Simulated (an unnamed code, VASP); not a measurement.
# Hf2ZrS6: VASP beside the unnamed code

```xyz
9
Lattice="6.3443 0.0000 0.0000 -3.1721 5.4943 0.0000 0.0000 0.0000 6.8055" Properties=species:S:1:pos:R:3 pbc="T T T"
Zr    0.0000    0.0000    0.0000
Hf    0.0000    3.6629    0.0000
Hf    3.1721    1.8314    0.0000
S     4.2145    0.0000    5.3584
S     1.0649    1.8444    5.3584
S    -2.1073    3.6499    5.3584
S     2.1297    0.0000    1.4471
S    -1.0649    1.8444    1.4471
S     2.1073    3.6499    1.4471
```

Alike in both runs: functional PBE; k mesh 6 × 6 × 4; occupations gaussian, width 0.02 eV; no spin polarisation.

The unnamed code relaxed the structure, and its values are those at the end. VASP's run is a single point on that final structure, the one shown.

|  | VASP | unnamed code |
| --- | --- | --- |
| version | VASP 6.6.1 | unnamed code |
| potentials or method | VASP PAW PBE potentials, release 64 (Zr_sv, Hf_pv, S) | scalar-relativistic, plane waves, PAW |
| plane-wave cutoff (eV) | 520 | 420 |
| valence electrons in the cell | 68 | 100 |

VASP gave:

```
gap on the k mesh at the Fermi level (eV) : 1.20
least direct gap on the mesh (eV)         : 1.74
pressure (GPa)                            : -0.3
rms of the force components (eV/Å)        : 0.025
```

Task: Estimate the unnamed code's values.

Result: gap on the k mesh at the Fermi level (eV): 1.20; least direct gap on the mesh (eV): 1.73; pressure (GPa): 0.0; rms of the force components (eV/Å): 0.001.

The functional is the same, so the differences come from potentials, cutoffs and numerics. VASP's potentials hold 68 valence electrons a cell and the unnamed code's 100, so a difference there can come from the potentials and not from the codes.

Spin-orbit coupling is off throughout.

Run times:

|  | VASP | unnamed code |
| --- | --- | --- |
| wall time | not given | 156 s |
| run on | 1 core | 1 thread |
| processor | Intel Xeon 6975P-C (Granite Rapids) | Arm Neoverse V2 |
| launch command | `mpirun -np 1 vasp_std > vasp.out` | `dft run input.yaml --threads 1 --pin off --max-ram 2560MiB --backend cpu --events-out ev --progress --plain --runs-dir out` |

Each run was timed once on a shared host, so it is rough. The unnamed code's time covers its whole relaxation, of 7 steps. The unnamed code was a development build.
